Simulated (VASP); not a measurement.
# Hg2SbI (P6_3/mmc) in VASP: single point with PBE

Aim: the single point of Hg2SbI with PBE.

Everything below comes from runs of VASP 6.6.1. Logs are shortened: lines on timing, memory, paths and dates and some standing lists are left out, and cuts for length are marked.

**1. The cell of the first run**

It takes space group P6_3/mmc (No. 194, hexagonal). Conventional cell: a = 4.477 Å, b = 4.477 Å, c = 14.553 Å, α = 90.00°, β = 90.00°, γ = 120.00°. Hg (site symmetry 3m) has 3 Sb at 3.02 Å and 3 I at 3.32 Å and 4 Hg at 4.04 to 4.17 Å within 4.2 Å. Within 4.0 Å of Sb (site symmetry -3m) lie 6 Hg at 3.02 Å. Within 4.5 Å of I (site symmetry -6m2) lie 6 Hg at 3.32 Å and 6 Sb at 4.46 Å and 6 I at 4.48 Å.

The cell was generated, and may not be a known phase.

**2. Single point, PBE**

The input, INCAR:

```
PREC = Accurate
ENCUT = 500
EDIFF = 1E-6
ISMEAR = 0
SIGMA = 0.15
LREAL = False
LASPH = True
NELM = 120
ALGO = Normal
ISIF = 2
LWAVE = False
LCHARG = False
GGA = PE
NBANDS = 46
GGA_COMPAT = False
```

The input, KPOINTS:

```
regular mesh
0
Gamma
  3 3 1
```

The input, POSCAR:

```
Hg2SbI
1.0
    4.4767634333      0.0000000000      0.0000000000
   -2.2383817167      3.8769908600      0.0000000000
    0.0000000000      0.0000000000     14.5530690375
Hg Sb I
4 2 2
Direct
    0.3333333333      0.6666666667      0.8932975980
    0.6666666667      0.3333333333      0.3932975980
    0.3333333333      0.6666666667      0.6067024020
    0.6666666667      0.3333333333      0.1067024020
    0.0000000000      0.0000000000      0.0000000000
    0.0000000000      0.0000000000      0.5000000000
    0.6666666667      0.3333333333      0.7500000000
    0.3333333333      0.6666666667      0.2500000000
```

Potentials or basis: VASP PAW PBE potentials, release 64 (Hg, Sb, I).

Run with:

```
$ cat potpaw_PBE.64/Hg/POTCAR potpaw_PBE.64/Sb/POTCAR potpaw_PBE.64/I/POTCAR > POTCAR
$ mpirun -np 1 vasp_std > vasp.out
```

OUTCAR:

```text
PREC = Accurate
   ENCUT = 500
   EDIFF = 1E-6
   ISMEAR = 0
   LREAL = False
   LASPH = True
   NELM = 120
   ISIF = 2
   GGA = PE

 ion  position               nearest neighbor table
   1  0.333  0.667  0.893-   5 3.02   5 3.02   5 3.02   7 3.32   7 3.32   7 3.32
   2  0.667  0.333  0.393-   6 3.02   6 3.02   6 3.02   8 3.32   8 3.32   8 3.32
   3  0.333  0.667  0.607-   6 3.02   6 3.02   6 3.02   7 3.32   7 3.32   7 3.32
   4  0.667  0.333  0.107-   5 3.02   5 3.02   5 3.02   8 3.32   8 3.32   8 3.32
   5  0.000  0.000  0.000-   1 3.02   4 3.02   4 3.02   1 3.02   4 3.02   1 3.02
   6  0.000  0.000  0.500-   2 3.02   3 3.02   2 3.02   3 3.02   2 3.02   3 3.02
   7  0.667  0.333  0.750-   1 3.32   3 3.32   1 3.32   3 3.32   1 3.32   3 3.32
   8  0.333  0.667  0.250-   2 3.32   4 3.32   2 3.32   4 3.32   2 3.32   4 3.32

  LATTYP: Found a hexagonal cell.
 ALAT       =     4.4767634333
 C/A-ratio  =     3.2508014449

  Lattice vectors:

 A1 = (   4.4767634333,   0.0000000000,   0.0000000000)
 A2 = (  -2.2383817167,   3.8769908600,   0.0000000000)
 A3 = (   0.0000000000,   0.0000000000,  14.5530690375)

Analysis of symmetry for initial positions (statically):
=====================================================================
 Subroutine PRICEL returns:
 Original cell was already a primitive cell.

 Routine SETGRP: Setting up the symmetry group for a
 hexagonal supercell.

 Subroutine GETGRP returns: Found 24 space group operations
 (whereof 12 operations were pure point group operations)
 out of a pool of 24 trial point group operations.

The static configuration has the point symmetry D_3d.
 The point group associated with its full space group is D_6h.

Analysis of symmetry for dynamics (positions and initial velocities):
=====================================================================
 Subroutine PRICEL returns:
 Original cell was already a primitive cell.

 Routine SETGRP: Setting up the symmetry group for a
 hexagonal supercell.

 Subroutine GETGRP returns: Found 24 space group operations
 (whereof 12 operations were pure point group operations)
 out of a pool of 24 trial point group operations.

The dynamic configuration has the point symmetry D_3d.
 The point group associated with its full space group is D_6h.

 Subroutine INISYM returns: Found 24 space group operations
 (whereof 12 operations are pure point group operations),
 and found     1 'primitive' translations

----------------------------------------------------------------------------------------

                                     Primitive cell

  volume of cell :     252.5885

  direct lattice vectors                    reciprocal lattice vectors
     4.476763433  0.000000000  0.000000000     0.223375663  0.128965999  0.000000000
    -2.238381717  3.876990860  0.000000000     0.000000000  0.257931998  0.000000000
     0.000000000  0.000000000 14.553069038     0.000000000  0.000000000  0.068714028

  length of vectors
     4.476763433  4.476763433 14.553069038     0.257931998  0.257931998  0.068714028

  position of ions in fractional coordinates (direct lattice)
     0.333333333  0.666666667  0.893297598
     0.666666667  0.333333333  0.393297598
     0.333333333  0.666666667  0.606702402
     0.666666667  0.333333333  0.106702402
     0.000000000  0.000000000  0.000000000
     0.000000000  0.000000000  0.500000000
     0.666666667  0.333333333  0.750000000
     0.333333333  0.666666667  0.250000000

  ion indices of the primitive-cell ions
   primitive index   ion index
                 1           1
                 2           2
                 3           3
                 4           4
                 5           5
                 6           6
                 7           7
                 8           8

----------------------------------------------------------------------------------------

 KPOINTS: regular mesh

Automatic generation of k-mesh.
 Grid dimensions read from file:
 generate k-points for:    3    3    1

 Generating k-lattice:

  Cartesian coordinates                     Fractional coordinates (reciprocal lattice)
     0.074458554  0.042988666  0.000000000     0.333333333  0.000000000  0.000000000
     0.000000000  0.085977333  0.000000000     0.000000000  0.333333333  0.000000000
     0.000000000  0.000000000  0.068714028     0.000000000  0.000000000  1.000000000

  Length of vectors
     0.085977333  0.085977333  0.068714028

  Shift w.r.t. Gamma in fractional coordinates (k-lattice)
     0.000000000  0.000000000  0.000000000

 Subroutine IBZKPT returns following result:
 ===========================================

 Found      3 irreducible k-points:

 Following reciprocal coordinates:
            Coordinates               Weight
  0.000000  0.000000  0.000000      1.000000
  0.333333  0.000000  0.000000      6.000000
  0.333333  0.333333  0.000000      2.000000
   k-points           NKPTS =      3   k-points in BZ     NKDIM =      3   number of bands    NBANDS=     46
   number of dos      NEDOS =    301   number of ions     NIONS =      8
   total plane-waves  NPLWV = 139968
   dimension x,y,z NGX =    36 NGY =   36 NGZ =  108
   dimension x,y,z NGXF=    72 NGYF=   72 NGZF=  216
   ions per type =               4   2   2
   NGX,Y,Z   is equivalent  to a cutoff of  13.37, 13.37, 12.34 a.u.
   NGXF,Y,Z  is equivalent  to a cutoff of  26.74, 26.74, 24.67 a.u.
 SYSTEM =  unknown system
   PREC   = accura    normal or accurate (medium, high low for compatibility)
   ISTART =      0    job   : 0-new  1-cont  2-samecut
   ICHARG =      2    charge: 1-file 2-atom 10-const
   ISPIN  =      1    spin polarized calculation?
   LNONCOLLINEAR =      F non collinear calculations
   LSORBIT =      F    spin-orbit coupling
   LASPH  =      T    aspherical Exc in radial PAW
   ENCUT  =  500.0 eV  36.75 Ry    6.06 a.u.   8.16  8.16 26.53*2*pi/ulx,y,z
   NELM   =    120;   NELMIN=  2; NELMDL= -5     # of ELM steps
   EDIFF  = 0.1E-05   stopping-criterion for ELM
   LREAL  =      F    real-space projection
   EDIFFG = 0.1E-04   stopping-criterion for IOM
   NSW    =      0    number of steps for IOM
   IBRION =     -1    ionic relax: 0-MD 1-quasi-New 2-CG
   NFREE  =      0    steps in history (QN), initial steepest desc. (CG)
   ISIF   =      2    stress and relaxation
   ISYM   =      2    0-nonsym 1-usesym 2-fastsym
   POTIM  = 0.5000    time-step for ionic-motion
   TEBEG  =    0.0;   TEEND  =   0.0 temperature during run
   PSTRESS=    0.0 pullay stress
   NELECT =      72.0000    total number of electrons
   NUPDOWN=      -1.0000    fix difference up-down
   EMIN   =  10.00;   EMAX   =-10.00  energy-range for DOS
   EFERMI =   0.00;   METHOD = LEGACY
   ISMEAR =     0;   SIGMA  =   0.15  broadening in eV -4-tet -1-fermi 0-gaus
   EFERMI_NEDOS =   21; number of points for ismear=-14 and -15
   IALGO  =     38    algorithm
   IMIX   =      4    mixing-type and parameters
     AMIX     =   0.40;   BMIX     =  1.00
     AMIX_MAG =   1.60;   BMIX_MAG =  1.00
  volume/ion in A,a.u.               =      31.57       213.07
  Fermi-wavevector in a.u.,A,eV,Ry     =   1.077410  2.036010 15.793822  1.160813
  Thomas-Fermi vector in A             =   2.213321
   LORBIT       =      0    0 simple, 1 ext, 2 COOP (PROOUT), +10 PAW based schemes
   GGA     = PE    functional components
   LHFCALC =     F    Hartree Fock is set to
   AEXX    =    0.0000 exact exchange contribution
   IVDW    =     0    specifies the selected vdW correction
   LEPSILON=     F    determine dielectric tensor
   LRPA    =     F    only Hartree local field effects (RPA)
 non-spin polarized calculation
 Gauss-broadening in eV      SIGMA  =   0.15
  energy-cutoff  :      500.00
  volume of cell :      252.59
 maximum number of plane-waves:      6408
 NGX is ok and might be reduce to    36
   NGX = 17   NGY = 17   NGZ = 53

 number of electron      71.9999998 magnetization

 Free energy of the ion-electron system (eV)
  ---------------------------------------------------
  ext. energy  EPLUGINS =         0.00000000
  ---------------------------------------------------
  free energy    TOTEN  =       -11.37109918 eV

  energy without entropy =      -11.30244890  energy(sigma->0) =      -11.33677404

 E-fermi :   3.5837     XC(G=0):  -9.3013

 val. band max:        3.3255265074   @ k =   0.3333   0.3333   0.0000
 cond. band min:       3.5929403535   @ k =   0.3333   0.0000   0.0000
 fundamental gap:      0.2674138461
 Fermi energy:         3.5837175699

 k-point     1 :       0.0000    0.0000    0.0000
  band No.  band energies     occupation
      1      -9.3560      2.00000
      2      -9.3268      2.00000
      3      -6.5617      2.00000
      4      -6.4069      2.00000
      5      -3.4072      2.00000
      6      -3.4072      2.00000
[... 38 lines left out ...]
     45       7.7294      0.00000
     46       7.7294      0.00000

 k-point     2 :       0.3333    0.0000    0.0000
  band No.  band energies     occupation
      1      -9.1349      2.00000
      2      -9.1280      2.00000
      3      -6.0590      2.00000
      4      -6.0502      2.00000
      5      -3.3883      2.00000
      6      -3.3191      2.00000
[... 38 lines left out ...]
     45       8.4687      0.00000
     46       8.8177      0.00000

 k-point     3 :       0.3333    0.3333    0.0000
  band No.  band energies     occupation
      1      -9.0232      2.00000
      2      -9.0232      2.00000
      3      -5.7969      2.00000
      4      -5.7952      2.00000
      5      -3.3247      2.00000
      6      -3.3247      2.00000
[... 38 lines left out ...]
     45       9.1571      0.00000
     46       9.2412      0.00000

------------------------ aborting loop because EDIFF is reached ----------------------------------------

  FORCE on cell =-STRESS in cart. coord.  units (eV):
  Direction    XX          YY          ZZ          XY          YZ          ZX
  --------------------------------------------------------------------------------------
  -------------------------------------------------------------------------------------
  Total        0.3459995      0.3459995      0.1589730     -0.0000000      0.0000000      0.0000000
  in kB        2.1946870      2.1946870      1.0083710     -0.0000000      0.0000000      0.0000000
  external PRESSURE =       1.7992483 kB  Pullay stress =       0.0000000 kB

 VOLUME and BASIS-vectors are now :
 -----------------------------------------------------------------------------
  energy-cutoff  :      500.00
  volume of cell :      252.59
      direct lattice vectors                 reciprocal lattice vectors
     4.476763433  0.000000000  0.000000000     0.223375663  0.128965999  0.000000000
    -2.238381717  3.876990860  0.000000000     0.000000000  0.257931998  0.000000000
     0.000000000  0.000000000 14.553069038     0.000000000  0.000000000  0.068714028

 POSITION                                       TOTAL-FORCE (eV/Angst)
 -----------------------------------------------------------------------------------
     -0.00000      2.58466     13.00022        -0.000000      0.000000      0.030806
      2.23838      1.29233      5.72369         0.000000      0.000000      0.030806
     -0.00000      2.58466      8.82938        -0.000000     -0.000000     -0.030806
      2.23838      1.29233      1.55285         0.000000     -0.000000     -0.030806
      0.00000      0.00000      0.00000        -0.000000     -0.000000      0.000000
      0.00000      0.00000      7.27653        -0.000000     -0.000000      0.000000
      2.23838      1.29233     10.91480        -0.000000     -0.000000      0.000000
     -0.00000      2.58466      3.63827         0.000000      0.000000     -0.000000
 -----------------------------------------------------------------------------------
    total drift:                                0.000000     -0.000000      0.000000

  FREE ENERGIE OF THE ION-ELECTRON SYSTEM (eV)
  ---------------------------------------------------
  free  energy   TOTEN  =       -11.3710991790 eV

  energy  without entropy=      -11.3024488963  energy(sigma->0) =      -11.33677404
```

Run time: 1.9 min. Hardware: 1 thread of Intel Xeon 8481C, shared host; peak memory 0.37 GiB.

Results:

```yaml
Free_energy: -11.3711 eV
Pressure: 0.2 GPa
Largest_force: 0.031 eV/Å
Band_gap_on_the_k_mesh: zero (bands 36 and 37 overlap by 0.58 eV)
```

Forces on the atoms (eV/Å):
```
Hg   0.000  0.000  0.031
Hg   0.000  0.000  0.031
Hg   0.000  0.000 -0.031
Hg   0.000  0.000 -0.031
Sb   0.000  0.000  0.000
Sb   0.000  0.000  0.000
I    0.000  0.000  0.000
I    0.000  0.000  0.000
```

Caveat: the k points lie up to 0.54 Å⁻¹ apart, too coarse for converged energies and pressures of a metal; spin-orbit coupling is left out, which moves the levels of the heavy elements.

The gap in the log of VASP goes by the Fermi energy; the results here count the filled bands.